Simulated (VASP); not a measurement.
# TePb (Pnma) in VASP: single point with PBE0

Aim: the single point of TePb with PBE0.

Program: VASP 6.6.1. These are calculated values, not measurements. Logs are shortened: lines on timing, memory, paths and dates and some standing lists are left out, and cuts for length are marked.

### Step 1. The cell of the first run

The typed cell holds 8 atoms: a = 9.172 Å, b = 4.586 Å, c = 6.499 Å, α = 90.00°, β = 90.00°, γ = 90.00°.

### Step 2. Single point, PBE0

POSCAR

```
TePb
1.0
    9.1718242729      0.0000000000      0.0000000000
    0.0000000000      4.5856043394      0.0000000000
    0.0000000000      0.0000000000      6.4986712873
Te Pb
4 4
Direct
    0.1250091976      0.7500000000      0.2499582014
    0.6250091976      0.7500000000      0.2500417986
    0.3749908024      0.2500000000      0.7499582014
    0.8749908024      0.2500000000      0.7500417986
    0.1248015682      0.7500000000      0.7501311610
    0.6248015682      0.7500000000      0.7498688390
    0.3751984318      0.2500000000      0.2501311610
    0.8751984318      0.2500000000      0.2498688390
```

INCAR.step1

```
  PREC = Accurate
  ENCUT = 520
  EDIFF = 1E-5
  ISMEAR = 0
  SIGMA = 0.01
  LREAL = F
  LASPH = T
  NELM = 80
  ALGO = Normal
  ISIF = 2
  LWAVE = T
  LCHARG = F
  NBANDS = 50
  GGA = PE
  KPAR = 4
```

INCAR.step2

```
  PREC = Accurate
  ENCUT = 520
  EDIFF = 1E-6
  ISMEAR = 0
  SIGMA = 0.01
  LREAL = F
  LASPH = T
  NELM = 80
  ALGO = Normal
  ISIF = 2
  LWAVE = F
  LCHARG = F
  GGA = PE
  LHFCALC = T
  AEXX = 0.25
  PRECFOCK = Fast
  NBANDS = 50
  ISTART = 1
  KPAR = 4
```

KPOINTS

```
regular mesh
0
Gamma
  2 4 2
```

Potentials or basis: VASP PAW PBE potentials, release 64 (Te, Pb_d).

Command:

```
$ cat potpaw_PBE.64/Te/POTCAR potpaw_PBE.64/Pb_d/POTCAR > POTCAR
$ cp INCAR.step1 INCAR
$ mpirun -np 4 vasp_std > vasp.out
$ cp INCAR.step2 INCAR
$ mpirun -np 4 vasp_std > vasp.out
```

OUTCAR:

```text
PREC = Accurate
   ENCUT = 520
   EDIFF = 1E-6
   ISMEAR = 0
   LREAL = F
   LASPH = T
   NELM = 80
   ISIF = 2
   GGA = PE
   LHFCALC = T
   AEXX = 0.25
   PRECFOCK = Fast
   ISTART = 1

 ion  position               nearest neighbor table
   1  0.125  0.750  0.250-   8 3.24   8 3.24   7 3.24   7 3.24   5 3.25   5 3.25
   2  0.625  0.750  0.250-   7 3.24   7 3.24   8 3.24   8 3.24   6 3.25   6 3.25
   3  0.375  0.250  0.750-   6 3.24   6 3.24   5 3.24   5 3.24   7 3.25   7 3.25
   4  0.875  0.250  0.750-   5 3.24   5 3.24   6 3.24   6 3.24   8 3.25   8 3.25
   5  0.125  0.750  0.750-   4 3.24   4 3.24   3 3.24   3 3.24   1 3.25   1 3.25
   6  0.625  0.750  0.750-   3 3.24   3 3.24   4 3.24   4 3.24   2 3.25   2 3.25
   7  0.375  0.250  0.250-   2 3.24   2 3.24   1 3.24   1 3.24   3 3.25   3 3.25
   8  0.875  0.250  0.250-   1 3.24   1 3.24   2 3.24   2 3.24   4 3.25   4 3.25

  LATTYP: Found a simple orthorhombic cell.
 ALAT       =     4.5856043394
 B/A-ratio  =     1.4171897107
 C/A-ratio  =     2.0001342449

  Lattice vectors:

 A1 = (   0.0000000000,   4.5856043394,   0.0000000000)
 A2 = (   0.0000000000,   0.0000000000,   6.4986712873)
 A3 = (   9.1718242729,   0.0000000000,   0.0000000000)

Analysis of symmetry for initial positions (statically):
=====================================================================
 Subroutine PRICEL returns:
 Original cell was already a primitive cell.

 Routine SETGRP: Setting up the symmetry group for a
 simple orthorhombic supercell.

 Subroutine GETGRP returns: Found  8 space group operations
 (whereof  2 operations were pure point group operations)
 out of a pool of  8 trial point group operations.

The static configuration has the point symmetry S_2 .
 The point group associated with its full space group is D_2h.

Analysis of symmetry for dynamics (positions and initial velocities):
=====================================================================
 Subroutine PRICEL returns:
 Original cell was already a primitive cell.

 Routine SETGRP: Setting up the symmetry group for a
 simple orthorhombic supercell.

 Subroutine GETGRP returns: Found  8 space group operations
 (whereof  2 operations were pure point group operations)
 out of a pool of  8 trial point group operations.

The dynamic configuration has the point symmetry S_2 .
 The point group associated with its full space group is D_2h.

 Subroutine INISYM returns: Found  8 space group operations
 (whereof  2 operations are pure point group operations),
 and found     1 'primitive' translations

----------------------------------------------------------------------------------------

                                     Primitive cell

  volume of cell :     273.3234

  direct lattice vectors                    reciprocal lattice vectors
     9.171824273  0.000000000  0.000000000     0.109029564  0.000000000  0.000000000
     0.000000000  4.585604339  0.000000000     0.000000000  0.218073764  0.000000000
     0.000000000  0.000000000  6.498671287     0.000000000  0.000000000  0.153877609

  length of vectors
     9.171824273  4.585604339  6.498671287     0.109029564  0.218073764  0.153877609

  position of ions in fractional coordinates (direct lattice)
     0.125009198  0.750000000  0.249958201
     0.625009198  0.750000000  0.250041799
     0.374990802  0.250000000  0.749958201
     0.874990802  0.250000000  0.750041799
     0.124801568  0.750000000  0.750131161
     0.624801568  0.750000000  0.749868839
     0.375198432  0.250000000  0.250131161
     0.875198432  0.250000000  0.249868839

  ion indices of the primitive-cell ions
   primitive index   ion index
                 1           1
                 2           2
                 3           3
                 4           4
                 5           5
                 6           6
                 7           7
                 8           8

----------------------------------------------------------------------------------------

 KPOINTS: regular mesh

Automatic generation of k-mesh.
 Grid dimensions read from file:
 generate k-points for:    2    4    2

 Generating k-lattice:

  Cartesian coordinates                     Fractional coordinates (reciprocal lattice)
     0.054514782  0.000000000  0.000000000     0.500000000  0.000000000  0.000000000
     0.000000000  0.054518441  0.000000000     0.000000000  0.250000000  0.000000000
     0.000000000  0.000000000  0.076938805     0.000000000  0.000000000  0.500000000

  Length of vectors
     0.054514782  0.054518441  0.076938805

  Shift w.r.t. Gamma in fractional coordinates (k-lattice)
     0.000000000  0.000000000  0.000000000

 Subroutine IBZKPT returns following result:
 ===========================================

 Found     12 irreducible k-points:

 Following reciprocal coordinates:
            Coordinates               Weight
  0.000000  0.000000  0.000000      1.000000
  0.500000  0.000000  0.000000      1.000000
  0.000000  0.250000  0.000000      2.000000
  0.500000  0.250000  0.000000      2.000000
  0.000000  0.500000  0.000000      1.000000
  0.500000  0.500000  0.000000      1.000000
  0.000000  0.000000  0.500000      1.000000
  0.500000  0.000000  0.500000      1.000000
  0.000000  0.250000  0.500000      2.000000
  0.500000  0.250000  0.500000      2.000000
  0.000000  0.500000  0.500000      1.000000
  0.500000  0.500000  0.500000      1.000000
   k-points           NKPTS =     12   k-points in BZ     NKDIM =     16   number of bands    NBANDS=     50
   number of dos      NEDOS =    301   number of ions     NIONS =      8
   total plane-waves  NPLWV = 120960
   dimension x,y,z NGX =    70 NGY =   36 NGZ =   48
   dimension x,y,z NGXF=   140 NGYF=   72 NGZF=   96
   ions per type =               4   4
   NGX,Y,Z   is equivalent  to a cutoff of  12.69, 13.05, 12.28 a.u.
   NGXF,Y,Z  is equivalent  to a cutoff of  25.38, 26.10, 24.56 a.u.
 SYSTEM =  unknown system
   PREC   = accura    normal or accurate (medium, high low for compatibility)
   ISTART =      1    job   : 0-new  1-cont  2-samecut
   ICHARG =      0    charge: 1-file 2-atom 10-const
   ISPIN  =      1    spin polarized calculation?
   LNONCOLLINEAR =      F non collinear calculations
   LSORBIT =      F    spin-orbit coupling
   LASPH  =      T    aspherical Exc in radial PAW
   ENCUT  =  520.0 eV  38.22 Ry    6.18 a.u.  17.05  8.53 12.08*2*pi/ulx,y,z
   NELM   =     80;   NELMIN=  2; NELMDL=  0     # of ELM steps
   EDIFF  = 0.1E-05   stopping-criterion for ELM
   LREAL  =      F    real-space projection
   EDIFFG = 0.1E-04   stopping-criterion for IOM
   NSW    =      0    number of steps for IOM
   IBRION =     -1    ionic relax: 0-MD 1-quasi-New 2-CG
   NFREE  =      0    steps in history (QN), initial steepest desc. (CG)
   ISIF   =      2    stress and relaxation
   ISYM   =      3    0-nonsym 1-usesym 2-fastsym
   POTIM  = 0.5000    time-step for ionic-motion
   TEBEG  =    0.0;   TEEND  =   0.0 temperature during run
   PSTRESS=    0.0 pullay stress
   NELECT =      80.0000    total number of electrons
   NUPDOWN=      -1.0000    fix difference up-down
   EMIN   =  10.00;   EMAX   =-10.00  energy-range for DOS
   EFERMI =   0.00;   METHOD = LEGACY
   ISMEAR =     0;   SIGMA  =   0.01  broadening in eV -4-tet -1-fermi 0-gaus
   EFERMI_NEDOS =   21; number of points for ismear=-14 and -15
   IALGO  =     38    algorithm
   IMIX   =      1    mixing-type and parameters
     AMIX     =   0.40;   BMIX     =  1.00
     AMIX_MAG =   1.60;   BMIX_MAG =  1.00
  volume/ion in A,a.u.               =      34.17       230.56
  Fermi-wavevector in a.u.,A,eV,Ry     =   1.086957  2.054052 16.074963  1.181476
  Thomas-Fermi vector in A             =   2.223106
   LORBIT       =      0    0 simple, 1 ext, 2 COOP (PROOUT), +10 PAW based schemes
   GGA     = PE    functional components
   LHFCALC =     T    Hartree Fock is set to
   PRECFOCK=fast      Normal, Fast or Accurate (Low or Medium for compatibility)
   ENCUT4O =  -1.0   cutoff for four orbital integrals eV
   NKREDX  =     1    reduce k-point grid by
   NKREDY  =     1    reduce k-point grid by
   NKREDZ  =     1    reduce k-point grid by
   AEXX    =    0.2500 exact exchange contribution
   HFSCREEN=    0.0000 screening length (either q_TF or 0.3 A-1)
   HFSCREENC=   0.0000 screening length for correlation (either q_TF or 0.3 A-1)
   ENCUTFOCK=  -1.0 apply spherical cutoff to Coloumb kernel
   IVDW    =     0    specifies the selected vdW correction
   LEPSILON=     F    determine dielectric tensor
   LRPA    =     F    only Hartree local field effects (RPA)
 non-spin polarized calculation
 Gauss-broadening in eV      SIGMA  =   0.01
  energy-cutoff  :      520.00
  volume of cell :      273.32
 maximum number of plane-waves:      7412
 NGX is ok and might be reduce to    70

 number of electron      80.0000019 magnetization

 Free energy of the ion-electron system (eV)
  ---------------------------------------------------
  ext. energy  EPLUGINS =         0.00000000
  ---------------------------------------------------
  free energy    TOTEN  =       -39.25717945 eV

  energy without entropy =      -39.25717945  energy(sigma->0) =      -39.25717945

 E-fermi :   4.9707     XC(G=0):  -7.3280

 val. band max:        4.8485753706   @ k =   0.0000   0.0000   0.5000
 cond. band min:       6.6206862187   @ k =   0.0000   0.5000   0.5000
 fundamental gap:      1.7721108481
 Fermi energy:         4.9707040272

 k-point     1 :       0.0000    0.0000    0.0000
  band No.  band energies     occupation
      1     -13.8887      2.00000
      2     -13.8462      2.00000
      3     -13.8460      2.00000
      4     -13.8274      2.00000
      5     -13.8051      2.00000
      6     -13.8051      2.00000
[... 42 lines left out ...]
     49      10.8325      0.00000
     50      10.8345      0.00000
[... 581 lines left out ...]
     49      10.1725      0.00000
     50      10.1725      0.00000

------------------------ aborting loop because EDIFF is reached ----------------------------------------

  FORCE on cell =-STRESS in cart. coord.  units (eV):
  Direction    XX          YY          ZZ          XY          YZ          ZX
  --------------------------------------------------------------------------------------
  -------------------------------------------------------------------------------------
  Total       -1.2013318     -1.1967928      7.1750944      0.0000000      0.0000000      0.0000000
  in kB       -7.0420104     -7.0154039     42.0592308      0.0000000      0.0000000      0.0000000
  external PRESSURE =       9.3339388 kB  Pullay stress =       0.0000000 kB

 VOLUME and BASIS-vectors are now :
 -----------------------------------------------------------------------------
  energy-cutoff  :      520.00
  volume of cell :      273.32
      direct lattice vectors                 reciprocal lattice vectors
     9.171824273  0.000000000  0.000000000     0.109029564  0.000000000  0.000000000
     0.000000000  4.585604339  0.000000000     0.000000000  0.218073764  0.000000000
     0.000000000  0.000000000  6.498671287     0.000000000  0.000000000  0.153877609

 POSITION                                       TOTAL-FORCE (eV/Angst)
 -----------------------------------------------------------------------------------
      1.14656      3.43920      1.62440         0.000206     -0.000000      0.000210
      5.73247      3.43920      1.62494         0.000206     -0.000000     -0.000210
      3.43935      1.14640      4.87373        -0.000206      0.000000      0.000210
      8.02526      1.14640      4.87428        -0.000206     -0.000000     -0.000210
      1.14466      3.43920      4.87486        -0.000672     -0.000000      0.000061
      5.73057      3.43920      4.87315        -0.000672     -0.000000     -0.000061
      3.44125      1.14640      1.62552         0.000672     -0.000000      0.000061
      8.02717      1.14640      1.62382         0.000672      0.000000     -0.000061
 -----------------------------------------------------------------------------------
    total drift:                               -0.000001     -0.000001     -0.000002

  FREE ENERGIE OF THE ION-ELECTRON SYSTEM (eV)
  ---------------------------------------------------
  free  energy   TOTEN  =       -39.2571794507 eV

  energy  without entropy=      -39.2571794507  energy(sigma->0) =      -39.25717945
```

Run time: 44 min. Hardware: 4 MPI ranks of Intel Xeon Platinum 8259CL at 2.50GHz (Skylake/Cascade Lake), shared host; peak memory 0.51 GiB.

What came out:

```yaml
Free_energy: -39.2572 eV
Pressure: 0.9 GPa
Band_gap_on_the_k_mesh: 1.77 eV
```

Caveat: the k points lie up to 0.48 Å⁻¹ apart; the PAW data sets were made with another functional, which shifts forces and pressure a little; spin-orbit coupling is left out, which moves the levels of the heavy elements.
